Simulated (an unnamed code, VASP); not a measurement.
# Two plane-wave programs on ZrB

The input INCAR:

```
ALGO     = Normal         # electronic algorithm
EDIFF    = 1E-6           # SCF threshold, eV
ENCUT    = 500            # plane-wave cutoff, eV
GGA      = PS             # functional
GGA_COMPAT= False        
ISIF     = 2              # what is computed and relaxed
ISMEAR   = 0              # smearing method
LASPH    = True           # aspherical terms in the spheres
LCHARG   = False          # write CHGCAR
LREAL    = False          # projectors in reciprocal space
LWAVE    = False          # write WAVECAR
NBANDS   = 14             # bands
NELM     = 120            # most SCF steps
PREC     = Accurate       # precision mode
SIGMA    = 0.05           # smearing width, eV
```

KPOINTS

```
k-points
0
Gamma
  12 12 12
```

The input POSCAR:

```
ZrB
1.0
    0.0000000000      2.3327256626      2.3327256626
    2.3327256626      0.0000000000      2.3327256626
    2.3327256626      2.3327256626      0.0000000000
Zr B
1 1
Direct
    0.5000000000      0.5000000000      0.5000000000
    0.0000000000      0.0000000000      0.0000000000
```

Input for the unnamed code:

```yaml
crystal:
  lattice:
    - [0.0, 2.3327256626, 2.3327256626]
    - [2.3327256626, 0.0, 2.3327256626]
    - [2.3327256626, 2.3327256626, 0.0]
  atoms:
    - { symbol: Zr, position: [0.5, 0.5, 0.5] }
    - { symbol: B, position: [0.0, 0.0, 0.0] }
basis:
  ecutwfc: 420
  ecutrho_ratio: 4
kpoints:
  mp_grid: { grid: [12, 12, 12] }
hamiltonian:
  xc: pbesol
scf:
  occupations: { method: gaussian, width: 0.05 }
output:
  forces: true
  stress: true
  eigenvalues: true
```

Alike in both runs: task single point; functional PBEsol; k mesh 12 × 12 × 12; occupations gaussian, width 0.05 eV; no spin polarisation.

|  | VASP | unnamed code |
| --- | --- | --- |
| version | VASP 6.6.1 | unnamed code |
| potentials or method | VASP PAW PBE potentials, release 64 (Zr_sv, B) | scalar-relativistic, plane waves, PAW |
| plane-wave cutoff (eV) | 500 | 420 |
| valence electrons in the cell | 15 | 15 |

|  | VASP | unnamed code | unnamed code less VASP |
| --- | --- | --- | --- |
| gap on the k mesh at the Fermi level (eV) | none | none | - |
| pressure (GPa) | 27.2 | 26.9 | -0.33 |

VASP's potentials were made for PBE, not for PBEsol. A gap of «none» marks a metal or a gap that the smearing closes.

Run times:

- unnamed code: 0.29 s of wall time on 8 threads of an Intel Xeon 6975P-C (Granite Rapids), started by `dft run input.yaml --threads 8 --pin off --max-ram 15360MiB --backend cpu --events-out ev --progress --plain --runs-dir out`.

Each time is that of a single run on a shared host, so it is rough. A time includes anything else that the run computed. The unnamed code was a development build.
